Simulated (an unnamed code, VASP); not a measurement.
# One calculation of Ba, two programs

```xyz
1
Lattice="-2.2046 2.5196 2.5196 2.5196 -2.2046 2.5196 2.5196 2.5196 -2.2046" Properties=species:S:1:pos:R:3 pbc="T T T"
Ba    0.0000    0.0000    0.0000
```

Alike in both runs: task single point; functional PBE; k mesh 18 × 18 × 18; occupations gaussian, width 0.15 eV; no spin polarisation.

|  | VASP | unnamed code |
| --- | --- | --- |
| version | VASP 6.6.1 | unnamed code |
| potentials or method | VASP PAW PBE potentials, release 64 (Ba_sv) | scalar-relativistic, plane waves, PAW |
| plane-wave cutoff (eV) | 520 | 420 |
| valence electrons in the cell | 10 | 10 |

|  | VASP | unnamed code | unnamed code less VASP |
| --- | --- | --- | --- |
| gap on the k mesh at the Fermi level (eV) | none | none | - |
| pressure (GPa) | 0.1 | 0.0 | -0.06 |
| traceless stress, the component that is largest in VASP (GPa) | -0.83 | -0.82 | +0.005 |

A gap of «none» marks a metal or a gap that the smearing closes. With one functional, cell and mesh, what is left measures potentials, basis and numerics.

Spin-orbit coupling is off throughout.
